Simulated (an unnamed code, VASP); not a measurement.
**One calculation of TlHg3S2, two programs**

Contents of INCAR:

```
SYSTEM = TlHg3S2
ALGO = Normal ; EDIFF = 1E-6
EDIFFG = -0.001 ; ENCUT = 600
GGA = PE ; IBRION = 2
ISIF = 3 ; ISMEAR = 0
LASPH = .True. ; LCHARG = .False.
LREAL = .False. ; LWAVE = .False.
NELM = 60 ; NSW = 80
PREC = Accurate ; SIGMA = 0.1
```

Contents of KPOINTS:

```
k-points
0
Gamma
  12 12 4
  0 0 0
```

File POSCAR:

```
TlHg3S2
1.0
    4.1477779011      0.0000000000      0.0000000000
   -2.0738889506      3.5920810316      0.0000000000
    0.0000000000      0.0000000000     10.4667128859
Tl Hg S
1 3 2
Direct
    0.0000000000      0.0000000000      0.0000000000
    0.3333333333      0.6666666667      0.6839603168
    0.6666666667      0.3333333333      0.3160396832
    0.0000000000      0.0000000000      0.5000000000
    0.6666666667      0.3333333333      0.7970018005
    0.3333333333      0.6666666667      0.2029981995
```

Input for the unnamed code:

```yaml
crystal:
  lattice:
    - [4.1477779011, 0.0, 0.0]
    - [-2.0738889506, 3.5920810316, 0.0]
    - [0.0, 0.0, 10.4667128859]
  atoms:
    - { symbol: Tl, position: [0.0, 0.0, 0.0] }
    - { symbol: Hg, position: [0.3333333333, 0.6666666667, 0.6839603168] }
    - { symbol: Hg, position: [0.6666666667, 0.3333333333, 0.3160396832] }
    - { symbol: Hg, position: [0.0, 0.0, 0.5] }
    - { symbol: S, position: [0.6666666667, 0.3333333333, 0.7970018005] }
    - { symbol: S, position: [0.3333333333, 0.6666666667, 0.2029981995] }
basis:
  ecutwfc: 420
kpoints:
  mp_grid: { grid: [12, 12, 4] }
hamiltonian:
  xc: pbe
scf:
  occupations: { method: gaussian, width: 0.1 }
output:
  forces: true
  stress: true
  eigenvalues: true
relax:
  adjacent_minimum: "off"
  f_tol: 0.001
  max_steps: 60
  cell: { stress_tol: 0.01 }
```

Alike in both runs: task relaxation of cell and atoms; functional PBE; k mesh 12 × 12 × 4; occupations gaussian, width 0.1 eV; no spin polarisation.

```csv
,VASP,unnamed code
version,VASP 6.6.1,unnamed code
potentials or method,"VASP PAW PBE potentials, release 64 (Tl_d, Hg, S)","scalar-relativistic, plane waves, PAW"
plane-wave cutoff (eV),600,420
valence electrons in the cell,61,85
```

The unnamed code gave:

```
gap on the k mesh at the Fermi level, each at its own relaxed structure (eV)  : none
relaxed volume (Å³/atom)                                                      : 25.98
relaxed length of the cell vector where the two differ most in proportion (Å) : 4.149
```

**Question.** What did VASP give for the same quantities?

**Answer.** gap on the k mesh at the Fermi level, each at its own relaxed structure (eV): none; relaxed volume (Å³/atom): 26.12; relaxed length of the cell vector where the two differ most in proportion (Å): 4.157.

A gap of «none» marks a metal or a gap that the smearing closes. VASP's potentials hold 61 valence electrons a cell and the unnamed code's 85, so a difference there can come from the potentials and not from the codes.

Neither program's run includes spin-orbit coupling.

Cost of the runs:

- unnamed code: 32 s of wall time on 3 threads of an Arm Neoverse V2, started by `dft run input.yaml --threads 3 --pin off --max-ram 7680MiB --backend cpu --events-out ev --progress --plain --runs-dir out`.

Each time is that of a single run on a host shared with other jobs, which can slow it. The unnamed code's time covers its whole relaxation, of 4 steps. The unnamed code was a development build. These times show the scale of the cost.
